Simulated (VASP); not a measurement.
Write the native input for VASP 6.6.1 that does the following.

* Task: single point
* Functional: LDA
* Potentials or basis: VASP PAW LDA potentials, release 64 (Pb_d, Te)
* Cutoff: 500 eV
* k mesh: 4 × 4 × 4
* Occupations: gaussian, width 0.05 eV
* Spin: no spin polarisation
* Dipole correction: no
* Further INCAR settings: ALGO = Normal; EDIFF = 1e-06; NBANDS = 17

The structure of TePb lies in POSCAR:

```
TePb
1.0
    0.0000000000      3.3418528887      3.3418528887
    3.3418528887      0.0000000000      3.3418528887
    3.3418528887      3.3418528887      0.0000000000
Pb Te
1 1
Direct
    0.0000000000      0.0000000000      0.0000000000
    0.5000000000      0.5000000000      0.5000000000
```

The input as run:

INCAR

```
SYSTEM = TePb
PREC = Accurate ; ENCUT = 500
EDIFF = 1E-6 ; ISMEAR = 0
SIGMA = 0.05 ; LREAL = .False.
LASPH = .True. ; NELM = 120
ALGO = Normal ; ISIF = 2
LWAVE = .False. ; LCHARG = .False.
GGA = CA ; NBANDS = 17
GGA_COMPAT = .False.
```

KPOINTS

```
regular mesh
0
Gamma
  4 4 4
  0 0 0
```

Potentials or basis: VASP PAW LDA potentials, release 64 (Pb_d, Te).

The run is started by

```bash
$ cat potpaw_LDA.64/Pb_d/POTCAR potpaw_LDA.64/Te/POTCAR > POTCAR
$ mpirun -np 1 vasp_std > vasp.out
```

Results of the run:

```yaml
Pressure: -4.9 GPa
Band_gap_on_the_k_mesh: 0.81 eV
```

Caveat: the cell stands under tension; spin-orbit coupling is left out, which moves the levels of the heavy elements.

Wall time 10 s on 1 thread of Intel Xeon 8481C (shared host), peak memory 0.17 GiB.
